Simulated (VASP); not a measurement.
Write the native input for VASP 6.6.1 that does the following.

| Item | Value |
| --- | --- |
| Task | single point |
| Functional | r2SCAN |
| Potentials or basis | VASP PAW PBE potentials, release 64 (Nb_sv) |
| Cutoff | 550 eV |
| k mesh | 18 × 18 × 18 |
| Occupations | gaussian, width 0.05 eV |
| Spin | no spin polarisation |
| Dipole correction | no |
| Further INCAR settings | ALGO = Normal; EDIFF = 1e-06; NBANDS = 12 |

Nb:

```
Nb
1.0
    -1.65152    1.65152    1.65152
     1.65152   -1.65152    1.65152
     1.65152    1.65152   -1.65152
Nb
1
Direct
  0.00000 0.00000 0.00000
```

These files were run (other wordings do the same):

POSCAR

```
Nb
1.0
   -1.6515237445      1.6515237445      1.6515237445
    1.6515237445     -1.6515237445      1.6515237445
    1.6515237445      1.6515237445     -1.6515237445
Nb
1
Direct
    0.0000000000      0.0000000000      0.0000000000
```

INCAR.step1

```
PREC = Accurate
ENCUT = 550
ISMEAR = 0
SIGMA = 0.05
LREAL = F
LASPH = T
NELM = 120
NBANDS = 12
GGA = PE
ALGO = Normal
EDIFF = 1E-5
LWAVE = T
LCHARG = F
GGA_COMPAT = F
```

INCAR.step2

```
PREC = Accurate
ENCUT = 550
EDIFF = 1E-6
ISMEAR = 0
SIGMA = 0.05
LREAL = F
LASPH = T
NELM = 120
ALGO = Normal
ISIF = 2
LWAVE = F
LCHARG = T
METAGGA = R2SCAN
LMIXTAU = T
LELF = T
LVHAR = T
NBANDS = 12
ISTART = 1
GGA_COMPAT = F
```

KPOINTS

```
Automatic mesh
0
Gamma
  18 18 18
```

Potentials or basis: VASP PAW PBE potentials, release 64 (Nb_sv).

The run is started by

```bash
$ cat potpaw_PBE.64/Nb_sv/POTCAR > POTCAR
$ cp INCAR.step1 INCAR
$ mpirun -np 1 vasp_std > vasp.out
$ cp INCAR.step2 INCAR
$ mpirun -np 1 vasp_std > vasp.out
```

Results of the run:

| Item | Value |
| --- | --- |
| Pressure | 0.1 GPa |
| Band gap on the k mesh | zero (an odd number of electrons rules out a gap without spin polarisation) |

Caveat: the PAW data sets were made with another functional, which shifts forces and pressure a little.

Run time: 69 s on 1 thread of Intel Xeon 8481C, with other jobs on the host, peak memory 0.18 GiB.
